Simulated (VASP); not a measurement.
# Ga7FeAs8 (F-43m) in VASP: further runs, part 2 of 2

VASP 6.6.1. The steps go on from the part before.

**3. Single point, PBEsol+U, collinear spin, ferromagnetic start**

The input, INCAR:

```
PREC = Accurate
ENCUT = 520
EDIFF = 1E-6
ISMEAR = 0
SIGMA = 0.05
LREAL = Auto
LASPH = T
NELM = 150
ALGO = Normal
ISIF = 2
LWAVE = F
LCHARG = T
ISPIN = 2
MAGMOM = 3.67 0.01 0.01 0.01 0.01 0.01 0.01 0 0.01 0.01 0.01 -0.01 0.01 -0.01 -0.01 -0.01
LORBIT = 11
LMAXMIX = 4
LDAU = T
LDAUTYPE = 2
LDAUL = 2 -1 -1
LDAUU = 4 0 0
LDAUJ = 0 0 0
LDAUPRINT = 1
GGA = PS
LELF = T
LVHAR = T
NBANDS = 88
```

The input, KPOINTS:

```
regular mesh
0
Gamma
  3 3 3
```

The input, POSCAR:

```
Ga7FeAs8
1.0
    0.0000000000      5.6537000000      5.6537000000
    5.6537000000      0.0000000000      5.6537000000
    5.6537000000      5.6537000000      0.0000000000
Fe Ga As
1 7 8
Direct
    0.0000000000      1.0000000000      0.0000000000
    0.0006835677      0.0006835677      0.4993164323
    0.0006835677      0.4993164323      0.0006835677
    0.0006835677      0.4993164323      0.4993164323
    0.4993164323      0.0006835677      0.0006835677
    0.4993164323      0.0006835677      0.4993164323
    0.4993164323      0.4993164323      0.0006835677
    0.5000000000      0.5000000000      0.5000000000
    0.1242158626      0.1242158626      0.1242158626
    0.1242158626      0.1242158626      0.6273524122
    0.1242158626      0.6273524122      0.1242158626
    0.1246499955      0.6251166682      0.6251166682
    0.6273524122      0.1242158626      0.1242158626
    0.6251166682      0.1246499955      0.6251166682
    0.6251166682      0.6251166682      0.1246499955
    0.6251166682      0.6251166682      0.6251166682
```

Potentials or basis: VASP PAW PBE potentials, release 64 (Fe, Ga_d, As).

On the command line:

```
$ cat potpaw_PBE.64/Fe/POTCAR potpaw_PBE.64/Ga_d/POTCAR potpaw_PBE.64/As/POTCAR > POTCAR
$ mpirun -np 1 vasp_std > vasp.out
```

OUTCAR:

```text
PREC = Accurate
   ENCUT = 520
   EDIFF = 1E-6
   ISMEAR = 0
   LREAL = Auto
   LASPH = T
   NELM = 150
   ISIF = 2
   ISPIN = 2
   LORBIT = 11
   GGA = PS

 ion  position               nearest neighbor table
   1  0.000  0.000  0.000-  10 2.43  11 2.43  13 2.43   9 2.43
   2  0.001  0.001  0.499-   9 2.45  10 2.45  12 2.45  14 2.45
   3  0.001  0.499  0.001-   9 2.45  11 2.45  12 2.45  15 2.45
   4  0.001  0.499  0.499-  10 2.45  11 2.45  16 2.45  12 2.45
   5  0.499  0.001  0.001-   9 2.45  13 2.45  14 2.45  15 2.45
   6  0.499  0.001  0.499-  10 2.45  13 2.45  16 2.45  14 2.45
[... 8 lines left out ...]
  15  0.625  0.625  0.125-   8 2.45   5 2.45   3 2.45   7 2.45
  16  0.625  0.625  0.625-   8 2.45   6 2.45   7 2.45   4 2.45

  LATTYP: Found a face centered cubic cell.
 ALAT       =    11.3074000000

  Lattice vectors:

 A1 = (   0.0000000000,   5.6537000000,   5.6537000000)
 A2 = (   5.6537000000,   0.0000000000,   5.6537000000)
 A3 = (   5.6537000000,   5.6537000000,   0.0000000000)

Analysis of symmetry for initial positions (statically):
=====================================================================
 Subroutine PRICEL returns:
 Original cell was already a primitive cell.

 Routine SETGRP: Setting up the symmetry group for a
 face centered cubic supercell.

 Subroutine GETGRP returns: Found 24 space group operations
 (whereof 24 operations were pure point group operations)
 out of a pool of 48 trial point group operations.

The static configuration has the point symmetry T_d .

Analysis of symmetry for dynamics (positions and initial velocities):
=====================================================================
 Subroutine PRICEL returns:
 Original cell was already a primitive cell.

 Routine SETGRP: Setting up the symmetry group for a
 face centered cubic supercell.

 Subroutine GETGRP returns: Found 24 space group operations
 (whereof 24 operations were pure point group operations)
 out of a pool of 48 trial point group operations.

The dynamic configuration has the point symmetry T_d .

Analysis of structural, dynamic, and magnetic symmetry:
=====================================================================
 Subroutine PRICEL returns:
 Original cell was already a primitive cell.

 Routine SETGRP: Setting up the symmetry group for a
 face centered cubic supercell.

 Subroutine GETGRP returns: Found 24 space group operations
 (whereof 24 operations were pure point group operations)
 out of a pool of 48 trial point group operations.

The overall configuration has the point symmetry T_d .

 Subroutine INISYM returns: Found 24 space group operations
 (whereof 24 operations are pure point group operations),
 and found     1 'primitive' translations

----------------------------------------------------------------------------------------
[... 165 lines left out ...]
  o =  0.0424  v =  0.0000  0.0000  0.0000  0.0000  0.0000  0.0000  0.0000  0.9958  0.0000  0.0920      0.0000  0.0000  0.0000  0.0000  0.0000  0.0000  0.0000  0.0000  0.0000  0.0000
  o =  0.3681  v =  0.0000  0.0000  0.0000  0.0000  0.0000  1.0000  0.0000  0.0000  0.0000  0.0000      0.0000  0.0000  0.0000  0.0000  0.0000  0.0000  0.0000  0.0000  0.0000  0.0000
  o =  0.3681  v =  0.0000  0.0000  0.0000  0.0000  0.0000  0.0000 -1.0000  0.0000  0.0029 -0.0000      0.0000  0.0000  0.0000  0.0000  0.0000  0.0000  0.0000  0.0000  0.0000  0.0000
  o =  0.3681  v =  0.0000  0.0000  0.0000  0.0000  0.0000  0.0000  0.0029  0.0000  1.0000  0.0000      0.0000  0.0000  0.0000  0.0000  0.0000  0.0000  0.0000  0.0000  0.0000  0.0000
  o =  0.9511  v =  0.0000  0.0000  0.0416  0.0000  0.9991  0.0000  0.0000  0.0000  0.0000  0.0000      0.0000  0.0000  0.0000  0.0000  0.0000  0.0000  0.0000  0.0000  0.0000  0.0000
  o =  0.9511  v =  0.0000  0.0000 -0.9991  0.0000  0.0416  0.0000  0.0000  0.0000  0.0000  0.0000      0.0000  0.0000  0.0000  0.0000  0.0000  0.0000  0.0000  0.0000  0.0000  0.0000
  o =  0.9600  v =  0.0000  0.7827 -0.0000 -0.6224 -0.0000  0.0000  0.0000  0.0000  0.0000  0.0000      0.0000  0.0000  0.0000  0.0000  0.0000  0.0000  0.0000  0.0000  0.0000  0.0000
  o =  0.9600  v =  0.0000  0.6224  0.0000  0.7827 -0.0000  0.0000  0.0000  0.0000  0.0000  0.0000      0.0000  0.0000  0.0000  0.0000  0.0000  0.0000  0.0000  0.0000  0.0000  0.0000
  o =  0.9600  v =  1.0000  0.0000  0.0000  0.0000  0.0000  0.0000  0.0000  0.0000  0.0000  0.0000      0.0000  0.0000  0.0000  0.0000  0.0000  0.0000  0.0000  0.0000  0.0000  0.0000

 number of electron     138.9999970 magnetization       4.7453622

 Free energy of the ion-electron system (eV)
  ---------------------------------------------------
  ext. energy  EPLUGINS =         0.00000000
  ---------------------------------------------------
  free energy    TOTEN  =       -73.71965710 eV

  energy without entropy =      -73.71156824  energy(sigma->0) =      -73.71561267

 E-fermi :   3.6716     XC(G=0):  -9.7512

 val. band max:        3.6033929687   @ k =   0.3333   0.0000   0.0000
 cond. band min:       3.6975668286   @ k =   0.3333   0.3333   0.0000
 fundamental gap:      0.0941738599
 Fermi energy:         3.6715621708

 spin component 1

 k-point     1 :       0.0000    0.0000    0.0000
  band No.  band energies     occupation
      1     -11.2053      1.00000
      2     -11.2053      1.00000
      3     -11.2053      1.00000
      4     -11.1884      1.00000
      5     -11.1647      1.00000
      6     -11.1647      1.00000
[... 325 lines left out ...]
     80       7.4117      0.00000
     81       7.4864      0.00000
 Fermi energy:         3.6715621708

 spin component 2

 k-point     1 :       0.0000    0.0000    0.0000
  band No.  band energies     occupation
      1     -11.1994      1.00000
      2     -11.1994      1.00000
      3     -11.1994      1.00000
      4     -11.1794      1.00000
      5     -11.1523      1.00000
      6     -11.1523      1.00000
[... 325 lines left out ...]
     80       7.4576      0.00000
     81       7.5739      0.00000
 [bands above 81 left out]

------------------------ aborting loop because EDIFF is reached ----------------------------------------

  FORCE on cell =-STRESS in cart. coord.  units (eV):
  Direction    XX          YY          ZZ          XY          YZ          ZX
  --------------------------------------------------------------------------------------
  -------------------------------------------------------------------------------------
  Total        0.5767560      0.5767560      0.5767560      0.0000000      0.0000000      0.0000000
  in kB        2.5566686      2.5566686      2.5566686      0.0000000      0.0000000      0.0000000
  external PRESSURE =       2.5566686 kB  Pullay stress =       0.0000000 kB

 VOLUME and BASIS-vectors are now :
 -----------------------------------------------------------------------------
  energy-cutoff  :      520.00
  volume of cell :      361.43
      direct lattice vectors                 reciprocal lattice vectors
     0.000000000  5.653700000  5.653700000    -0.088437660  0.088437660  0.088437660
     5.653700000  0.000000000  5.653700000     0.088437660 -0.088437660  0.088437660
     5.653700000  5.653700000  0.000000000     0.088437660  0.088437660 -0.088437660

 POSITION                                       TOTAL-FORCE (eV/Angst)
 -----------------------------------------------------------------------------------
      0.00000      0.00000      0.00000         0.000000      0.000000      0.000000
      2.82685      2.82685      0.00773         0.000000      0.000000     -0.007040
      2.82685      0.00773      2.82685         0.000000     -0.007040      0.000000
      5.64597      2.82685      2.82685         0.007040      0.000000      0.000000
      0.00773      2.82685      2.82685        -0.007040      0.000000      0.000000
      2.82685      5.64597      2.82685         0.000000      0.007040      0.000000
[... 8 lines left out ...]
      4.23896      4.23896      7.06844         0.010173      0.010173     -0.010173
      7.06844      7.06844      7.06844        -0.010173     -0.010173     -0.010173
 -----------------------------------------------------------------------------------
    total drift:                                0.000001      0.000001      0.000001

  FREE ENERGIE OF THE ION-ELECTRON SYSTEM (eV)
  ---------------------------------------------------
  free  energy   TOTEN  =       -73.7196571049 eV

  energy  without entropy=      -73.7115682379  energy(sigma->0) =      -73.71561267

 total charge

# of ion       s       p       d       tot
------------------------------------------
    1        0.447   0.446   5.952   6.845
    2        0.883   0.796   9.994  11.673
    3        0.883   0.796   9.994  11.673
    4        0.883   0.796   9.994  11.673
    5        0.883   0.796   9.994  11.673
    6        0.883   0.796   9.994  11.673
[... 8 lines left out ...]
   15        1.210   1.590   0.031   2.831
   16        1.210   1.590   0.031   2.831
--------------------------------------------------
tot         16.317  18.764  76.154 111.235

 magnetization (x)

# of ion       s       p       d       tot
------------------------------------------
    1        0.036   0.107   3.590   3.733
    2        0.005   0.016   0.004   0.025
    3        0.005   0.016   0.004   0.025
    4        0.005   0.016   0.004   0.025
    5        0.005   0.016   0.004   0.025
    6        0.005   0.016   0.004   0.025
[... 8 lines left out ...]
   15        0.000   0.002   0.000   0.003
   16        0.000   0.002   0.000   0.003
--------------------------------------------------
tot          0.094   0.481   3.626   4.201
```

Wall time 19 min (1 thread of Intel Xeon 8259CL, shared host); peak memory 0.74 GiB.

Results:

| Property | Result |
| --- | --- |
| Free energy | -73.7197 eV |
| Pressure | 0.3 GPa |
| Largest force | 0.055 eV/Å |
| Net moment | 4.75 μB per cell |
| Site moments | Fe +3.73; Ga +0.03, +0.00 (each value once); As +0.08, +0.00 (each value once) μB |
| Valence electrons inside the program's atomic spheres | Fe 6.84; Ga 11.67, 11.68 (each value once); As 2.84, 2.83 (each value once) |

Forces in eV/Å, atoms in the order of the input:
```
Fe   0.000  0.000  0.000
Ga   0.000  0.000 -0.007
Ga   0.000 -0.007  0.000
Ga   0.007  0.000  0.000
Ga  -0.007  0.000  0.000
Ga   0.000  0.007  0.000
Ga   0.000  0.000  0.007
Ga   0.000  0.000  0.000
As  -0.032 -0.032 -0.032
As   0.032  0.032 -0.032
As   0.032 -0.032  0.032
As  -0.010  0.010  0.010
As  -0.032  0.032  0.032
As   0.010 -0.010  0.010
As   0.010  0.010 -0.010
As  -0.010 -0.010 -0.010
```

Levels at points of the mesh, in eV from the Fermi level:
Spin up:
| k point | band 70 | band 71 | band 72 | band 73 | band 74 | band 75 |
| --- | --- | --- | --- | --- | --- | --- |
| (0.00, 0.00, 0.00) | 0.30 | 0.30 | 0.30 | 0.56 | 0.99 | 0.99 |
Spin down:
```
           k point  band 65  band 66  band 67  band 68  band 69  band 70
(0.00, 0.00, 0.00)    -0.40    -0.40    -0.40     0.60     0.62     0.62
```

Eigenvalues of the final occupation matrices:
```
    site  spin  trace               eigenvalues
site 1 d     1   4.78  0.95 0.95 0.96 0.96 0.96
site 1 d     2   1.19  0.04 0.04 0.37 0.37 0.37
```

Caveat: the PAW data sets were made with another functional, which shifts forces and pressure a little; a cell with one magnetic atom can't hold antiferromagnetic order, which such compounds often take; the U is typed as a test and isn't derived for this compound.
